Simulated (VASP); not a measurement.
# GaP in VASP: a series of runs, part 2 of 3

VASP 6.6.1. Earlier steps stand in the parts before.

## (3) Single point, PBE+D3(BJ) (layers slid over each other)

Input file INCAR:

```
SYSTEM = GaP
ALGO     = Normal         ! electronic algorithm
DIPOL    = 0.5 0.5 0.374
EDIFF    = 1E-6           ! SCF threshold, eV
ENCUT    = 400            ! plane-wave cutoff, eV
GGA      = PE             ! functional
GGA_COMPAT= .False.      
IDIPOL   = 3            
ISIF     = 2              ! what is computed and relaxed
ISMEAR   = 0              ! smearing method
IVDW     = 12             ! dispersion correction
LASPH    = .True.         ! aspherical terms in the spheres
LCHARG   = .False.        ! write CHGCAR
LDIPOL   = .True.       
LREAL    = .False.        ! projectors in reciprocal space
LWAVE    = .False.        ! write WAVECAR
NBANDS   = 26             ! bands
NELM     = 120            ! most SCF steps
NELMDL   = -8           
PREC     = Accurate       ! precision mode
SIGMA    = 0.05           ! smearing width, eV
```

Input file KPOINTS:

```
k-points
0
Gamma
  9 9 1
  0 0 0
```

Input file POSCAR:

```
GaP
1.0
    3.8812079030      0.0000000000      0.0000000000
   -1.9406039515      3.3612246414      0.0000000000
    0.0000000000      0.0000000000     18.2936108563
Ga P
2 2
Direct
    0.3333333333      0.6666666667      0.2676784516
    0.2222222222      0.7777777778      0.5014652891
    0.6666666667      0.3333333333      0.2459875218
    0.5555555556      0.4444444444      0.4797743593
```

Potentials or basis: VASP PAW PBE potentials, release 64 (Ga_d, P).

Started as:

```console
$ cat potpaw_PBE.64/Ga_d/POTCAR potpaw_PBE.64/P/POTCAR > POTCAR
$ mpirun -np 1 vasp_std > vasp.out
```

OUTCAR:

```text
SYSTEM = GaP
   EDIFF = 1E-6
   ENCUT = 400
   GGA = PE
   ISIF = 2
   ISMEAR = 0
   IVDW = 12
   LASPH = .True.
   LREAL = .False.
   NELM = 120
   NELMDL = -8
   PREC = Accurate
 IVDW          = 12

 ion  position               nearest neighbor table
   1  0.333  0.667  0.268-   3 2.28   3 2.28   3 2.28
   2  0.222  0.778  0.501-   4 2.28   4 2.28   4 2.28
   3  0.667  0.333  0.246-   1 2.28   1 2.28   1 2.28
   4  0.556  0.444  0.480-   2 2.28   2 2.28   2 2.28

  LATTYP: Found a hexagonal cell.
 ALAT       =     3.8812079030
 C/A-ratio  =     4.7133808117

  Lattice vectors:

 A1 = (   3.8812079030,   0.0000000000,   0.0000000000)
 A2 = (  -1.9406039515,   3.3612246414,   0.0000000000)
 A3 = (   0.0000000000,   0.0000000000,  18.2936108563)

Analysis of symmetry for initial positions (statically):
=====================================================================
 Subroutine PRICEL returns:
 Original cell was already a primitive cell.

 Routine SETGRP: Setting up the symmetry group for a
 hexagonal supercell.

 Subroutine GETGRP returns: Found  2 space group operations
 (whereof  2 operations were pure point group operations)
 out of a pool of 24 trial point group operations.

The static configuration has the point symmetry C_1h.

Analysis of symmetry for dynamics (positions and initial velocities):
=====================================================================
 Subroutine PRICEL returns:
 Original cell was already a primitive cell.

 Routine SETGRP: Setting up the symmetry group for a
 hexagonal supercell.

 Subroutine GETGRP returns: Found  2 space group operations
 (whereof  2 operations were pure point group operations)
 out of a pool of 24 trial point group operations.

The dynamic configuration has the point symmetry C_1h.

 Subroutine INISYM returns: Found  2 space group operations
 (whereof  2 operations are pure point group operations),
 and found     1 'primitive' translations

----------------------------------------------------------------------------------------

                                     Primitive cell

  volume of cell :     238.6513

  direct lattice vectors                    reciprocal lattice vectors
     3.881207903  0.000000000  0.000000000     0.257651748  0.148755306  0.000000000
    -1.940603951  3.361224641  0.000000000     0.000000000  0.297510612  0.000000000
     0.000000000  0.000000000 18.293610856     0.000000000  0.000000000  0.054663894

  length of vectors
     3.881207903  3.881207903 18.293610856     0.297510612  0.297510612  0.054663894

  position of ions in fractional coordinates (direct lattice)
     0.333333333  0.666666667  0.267678452
     0.222222222  0.777777778  0.501465289
     0.666666667  0.333333333  0.245987522
     0.555555556  0.444444444  0.479774359

  ion indices of the primitive-cell ions
   primitive index   ion index
                 1           1
                 2           2
                 3           3
                 4           4

----------------------------------------------------------------------------------------

 KPOINTS: k-points

Automatic generation of k-mesh.
 Grid dimensions read from file:
[... 25 lines left out ...]
  0.222222  0.000000  0.000000      4.000000
 -0.222222  0.222222  0.000000      2.000000
  0.333333  0.000000  0.000000      4.000000
[... 16 lines left out ...]
 -0.222222 -0.444444  0.000000      4.000000
  0.444444  0.333333  0.000000      4.000000
   k-points           NKPTS =     25   k-points in BZ     NKDIM =     25   number of bands    NBANDS=     26
   number of dos      NEDOS =    301   number of ions     NIONS =      4
   total plane-waves  NPLWV =  94080
   dimension x,y,z NGX =    28 NGY =   28 NGZ =  120
   dimension x,y,z NGXF=    56 NGYF=   56 NGZF=  240
   ions per type =               2   2
   NGX,Y,Z   is equivalent  to a cutoff of  11.99, 11.99, 10.91 a.u.
   NGXF,Y,Z  is equivalent  to a cutoff of  23.99, 23.99, 21.81 a.u.
 SYSTEM =  GaP
   PREC   = accura    normal or accurate (medium, high low for compatibility)
   ISTART =      0    job   : 0-new  1-cont  2-samecut
   ICHARG =      2    charge: 1-file 2-atom 10-const
   ISPIN  =      1    spin polarized calculation?
   LNONCOLLINEAR =      F non collinear calculations
   LSORBIT =      F    spin-orbit coupling
   LASPH  =      T    aspherical Exc in radial PAW
   ENCUT  =  400.0 eV  29.40 Ry    5.42 a.u.   6.33  6.33 29.83*2*pi/ulx,y,z
   NELM   =    120;   NELMIN=  2; NELMDL= -8     # of ELM steps
   EDIFF  = 0.1E-05   stopping-criterion for ELM
   LREAL  =      F    real-space projection
   EDIFFG = 0.1E-04   stopping-criterion for IOM
   NSW    =      0    number of steps for IOM
   IBRION =     -1    ionic relax: 0-MD 1-quasi-New 2-CG
   NFREE  =      0    steps in history (QN), initial steepest desc. (CG)
   ISIF   =      2    stress and relaxation
   ISYM   =      2    0-nonsym 1-usesym 2-fastsym
   POTIM  = 0.5000    time-step for ionic-motion
   TEBEG  =    0.0;   TEEND  =   0.0 temperature during run
   PSTRESS=    0.0 pullay stress
   NELECT =      36.0000    total number of electrons
   NUPDOWN=      -1.0000    fix difference up-down
   EMIN   =  10.00;   EMAX   =-10.00  energy-range for DOS
   EFERMI =   0.00;   METHOD = LEGACY
   ISMEAR =     0;   SIGMA  =   0.05  broadening in eV -4-tet -1-fermi 0-gaus
   EFERMI_NEDOS =   21; number of points for ismear=-14 and -15
   IALGO  =     38    algorithm
   IMIX   =      4    mixing-type and parameters
     AMIX     =   0.40;   BMIX     =  1.00
     AMIX_MAG =   1.60;   BMIX_MAG =  1.00
  volume/ion in A,a.u.               =      59.66       402.62
  Fermi-wavevector in a.u.,A,eV,Ry     =   0.871474  1.646847 10.333172  0.759467
  Thomas-Fermi vector in A             =   1.990587
   LORBIT       =      0    0 simple, 1 ext, 2 COOP (PROOUT), +10 PAW based schemes
   GGA     = PE    functional components
   LHFCALC =     F    Hartree Fock is set to
   AEXX    =    0.0000 exact exchange contribution
   IVDW    =    12    specifies the selected vdW correction
   LEPSILON=     F    determine dielectric tensor
   LRPA    =     F    only Hartree local field effects (RPA)
 non-spin polarized calculation
 Gauss-broadening in eV      SIGMA  =   0.05
  energy-cutoff  :      400.00
  volume of cell :      238.65
 maximum number of plane-waves:      4367
 NGX is ok and might be reduce to    28
   NGX = 13   NGY = 13   NGZ = 59

 number of electron      35.9999990 magnetization

 dipolmoment           0.000000      0.000000     -0.115754 electrons x Angstroem

 Free energy of the ion-electron system (eV)
  ---------------------------------------------------
  ext. energy  EPLUGINS =         0.00000000
  ---------------------------------------------------
  free energy    TOTEN  =       -16.50143443 eV

  energy without entropy =      -16.50143443  energy(sigma->0) =      -16.50143443

 E-fermi :  -1.3908     XC(G=0):  -4.2840

 val. band max:       -1.6311509951   @ k =   0.3333   0.3333   0.0000
 cond. band min:      -0.7545036725   @ k =   0.0000   0.0000   0.0000
 fundamental gap:      0.8766473225
 Fermi energy:        -1.3908283785

 k-point     1 :       0.0000    0.0000    0.0000
  band No.  band energies     occupation
      1     -17.0381      2.00000
      2     -16.9058      2.00000
      3     -16.9046      2.00000
      4     -16.8453      2.00000
      5     -16.8431      2.00000
      6     -16.2224      2.00000
[... 685 lines left out ...]
     25       4.7637      0.00000
     26       5.2773      0.00000

 [... further k-points ...]

------------------------ aborting loop because EDIFF is reached ----------------------------------------

 vacuum level on the upper side and lower side of the slab       (xc-potential included)        -0.795         0.752

 Edisp (eV)   -0.68295

 E8    (eV) :    -0.2970

  FORCE on cell =-STRESS in cart. coord.  units (eV):
  Direction    XX          YY          ZZ          XY          YZ          ZX
  --------------------------------------------------------------------------------------
  -------------------------------------------------------------------------------------
  Total      -0.34218    -0.34597    -0.24391    -0.00328     0.12073    -0.20911
  in kB      -2.29722    -2.32268    -1.63748    -0.02205     0.81051    -1.40385
  external pressure =       -2.09 kB  Pullay stress =        0.00 kB

 VOLUME and BASIS-vectors are now :
 -----------------------------------------------------------------------------
  energy-cutoff  :      400.00
  volume of cell :      238.65
      direct lattice vectors                 reciprocal lattice vectors
     3.881207903  0.000000000  0.000000000     0.257651748  0.148755306  0.000000000
    -1.940603951  3.361224641  0.000000000     0.000000000  0.297510612  0.000000000
     0.000000000  0.000000000 18.293610856     0.000000000  0.000000000  0.054663894

 POSITION                                       TOTAL-FORCE (eV/Angst)
 -----------------------------------------------------------------------------------
     -0.00000      2.24082      4.89681        -0.000021      0.000012      0.051118
     -0.64687      2.61429      9.17361         0.019398     -0.011199      0.006002
      1.94060      1.12041      4.50000         0.050376     -0.029085     -0.016257
      1.29374      1.49388      8.77681        -0.069753      0.040272     -0.040863
 -----------------------------------------------------------------------------------
    total drift:                                0.000521     -0.000303     -0.001330

  FREE ENERGIE OF THE ION-ELECTRON SYSTEM (eV)
  ---------------------------------------------------
  free  energy   TOTEN  =       -17.1843879235 eV

  energy  without entropy=      -17.1843879235  energy(sigma->0) =      -17.18438792

 vacuum level on the upper side and lower side of the slab         2.434         4.041
```

It took 3.1 min on 1 thread of AMD EPYC 7R43 (Zen 3), shared host; peak memory 0.3 GiB.

Results:

```
Free energy                : -17.1844 eV
Largest force              : 0.090 eV/Å
Band gap on the k mesh     : 0.88 eV (least direct gap 1.13 eV)
Dispersion energy per atom : -0.171 eV
```

Forces on the atoms (eV/Å):
```
Ga   0.000  0.000  0.051
Ga   0.019 -0.011  0.006
P    0.050 -0.029 -0.016
P   -0.070  0.040 -0.041
```

Caveat: the cell differs from its parent crystal (layers slid over each other).

## (4) Single point, PBE+D3(BJ) (layers slid over each other)

Input file INCAR:

```
SYSTEM = GaP
PREC = Accurate ; ENCUT = 400
EDIFF = 1E-6 ; ISMEAR = 0
SIGMA = 0.05 ; LREAL = .False.
LASPH = .True. ; NELM = 120
ALGO = Normal ; ISIF = 2
LWAVE = .False. ; LCHARG = .False.
LDIPOL = .True. ; IDIPOL = 3
DIPOL = 0.5 0.5 0.392 ; GGA = PE
IVDW = 12 ; NBANDS = 26
GGA_COMPAT = .False. ; NELMDL = -8
```

Input file KPOINTS:

```
Automatic mesh
0
Gamma
  9 9 1
  0 0 0
```

Input file POSCAR:

```
GaP
1.0
    3.8812079030      0.0000000000      0.0000000000
   -1.9406039515      3.3612246414      0.0000000000
    0.0000000000      0.0000000000     18.2936108563
Ga P
2 2
Direct
    0.3333333333      0.6666666667      0.2676784516
    0.2222222222      0.7777777778      0.5386367368
    0.6666666667      0.3333333333      0.2459875218
    0.5555555556      0.4444444444      0.5169458071
```

Started as:

```console
$ cat potpaw_PBE.64/Ga_d/POTCAR potpaw_PBE.64/P/POTCAR > POTCAR
$ mpirun -np 1 vasp_std > vasp.out
```

Wall time 2.8 min (1 thread of AMD EPYC 7R43 (Zen 3), shared host); peak memory 0.31 GiB.

It converged, with:

```yaml
Free_energy: -17.1428 eV
Largest_force: 0.049 eV/Å
Band_gap_on_the_k_mesh: 0.95 eV (least direct gap 1.33 eV)
Dispersion_energy_per_atom: -0.155 eV
```

Forces in eV/Å, atoms in the order of the input:
```
Ga   0.001 -0.001  0.048
Ga   0.004 -0.002 -0.020
P    0.009 -0.005  0.019
P   -0.014  0.008 -0.047
```

Levels at points of the mesh, in eV from the valence-band top:
| k point | band 14 | band 15 | band 16 | band 17 | band 18 | band 19 | band 20 | band 21 | band 22 | band 23 |
| --- | --- | --- | --- | --- | --- | --- | --- | --- | --- | --- |
| (0.00, 0.00, 0.00) | -2.27 | -1.24 | -1.24 | -0.43 | -0.43 | 0.95 | 1.76 | 2.97 | 4.08 | 4.08 |

Caveat: the cell differs from its parent crystal (layers slid over each other).

## (5) Single point, PBE+D3(BJ) (layers slid over each other)

Input file INCAR:

```
PREC = Accurate ; ENCUT = 400
EDIFF = 1E-6 ; ISMEAR = 0
SIGMA = 0.05 ; LREAL = F
LASPH = T ; NELM = 120
ALGO = Normal ; ISIF = 2
LWAVE = F ; LCHARG = T
LDIPOL = T ; IDIPOL = 3
DIPOL = 0.5 0.5 0.360 ; GGA = PE
IVDW = 12 ; LELF = T
LVHAR = T ; LVACPOTAV = T
NBANDS = 26 ; GGA_COMPAT = F
NELMDL = -8
```

Input file KPOINTS:

```
regular mesh
0
Gamma
  9 9 1
```

Input file POSCAR:

```
GaP
1.0
    3.8812079030      0.0000000000      0.0000000000
   -1.9406039515      3.3612246414      0.0000000000
    0.0000000000      0.0000000000     18.2936108563
Ga P
2 2
Direct
    0.3333333333      0.6666666667      0.2676784516
    0.4444444444      0.5555555556      0.4730400643
    0.6666666667      0.3333333333      0.2459875218
    0.7777777778      0.2222222222      0.4513491346
```

Started as:

```console
$ cat potpaw_PBE.64/Ga_d/POTCAR potpaw_PBE.64/P/POTCAR > POTCAR
$ mpirun -np 1 vasp_std > vasp.out
```

Wall time 3.1 min (1 thread of AMD EPYC 7R43 (Zen 3), shared host); peak memory 0.29 GiB.

Results (log left out):

| Quantity | Value |
| --- | --- |
| Free energy | -17.1511 eV |
| Largest force | 0.266 eV/Å |
| Band gap on the k mesh | 0.83 eV (least direct gap 0.89 eV) |
| Dispersion energy per atom | -0.187 eV |

Forces in eV/Å, atoms in the order of the input:
```
Ga   0.043 -0.025 -0.019
Ga  -0.032  0.018  0.109
P   -0.179  0.103 -0.167
P    0.167 -0.097  0.077
```

Levels at points of the mesh, in eV from the valence-band top:
| k point | band 15 | band 16 | band 17 | band 18 | band 19 | band 20 | band 21 | band 22 |
| --- | --- | --- | --- | --- | --- | --- | --- | --- |
| (0.00, 0.00, 0.00) | -1.36 | -1.35 | -0.64 | -0.63 | 0.83 | 1.60 | 3.01 | 3.93 |

Caveat: the cell differs from its parent crystal (layers slid over each other).

(Continued in part 3 of 3.)
